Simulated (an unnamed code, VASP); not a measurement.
Ga2O3, level by level in two programs

```
Ga O
1.0
     6.02446   -1.49803    0.00000
     6.02446    1.49803    0.00000
    -1.36726    0.00000    5.55392
Ga O
4 6
Direct
  0.34134 0.34134 0.68598
  0.65866 0.65866 0.31402
  0.90950 0.90950 0.20540
  0.09050 0.09050 0.79460
  0.50410 0.50410 0.74340
  0.49590 0.49590 0.25660
  0.82670 0.82670 0.43680
  0.17330 0.17330 0.56320
  0.83550 0.83550 0.89020
  0.16450 0.16450 0.10980
```

Single points on this cell with VASP 6.6.1 and the unnamed code. Each row is one pair of runs. Alike in all rows: spin: off; k mesh: 9 × 9 × 5; smearing: fermi-dirac, width 0.05 eV; VASP's potentials, cutoff: VASP PAW PBE potentials, release 64 (Ga_d, O), 520 eV; the unnamed code's potentials, cutoff: unnamed-code PAW, 420 eV.

| level | gap on the k mesh at the Fermi level (eV), VASP | gap on the k mesh at the Fermi level (eV), the unnamed code | least direct gap on the mesh (eV), VASP | least direct gap on the mesh (eV), the unnamed code | pressure (GPa), VASP | pressure (GPa), the unnamed code |
| --- | --- | --- | --- | --- | --- | --- |
| revPBE+D3(BJ) | 2.89 | 2.89 | 2.90 | 2.90 | 16.8 | 16.6 |
| PBE+D3(BJ) | 2.81 | 2.82 | 2.82 | 2.83 | 16.6 | 16.1 |
| PBE+D4 | 2.81 | 2.82 | 2.82 | 2.83 | 14.9 | 14.3 |
| PBE | 2.81 | 2.82 | 2.82 | 2.83 | 20.1 | 19.5 |

Gap on the k mesh at the fermi level (eV): the two programs differ by at most 0.013; least direct gap on the mesh (eV): the two programs differ by at most 0.011; pressure (GPa): the two programs differ by at most 0.63.

Noted on the unnamed code's runs: odd divisions of the mesh miss points on the zone boundary, where band edges often lie, so the gap on the mesh can be too wide.

Wall times: PBE+D4 single point in the unnamed code, 12 s on 2 threads; PBE+D3(BJ) single point in the unnamed code, 24 s on 2 threads. Between them, the runs used 1 to 2 threads of various Arm Neoverse and Intel Xeon processors. Each time covers all that its run computed. The hosts were shared, so the times are rough. The unnamed code was a development build.
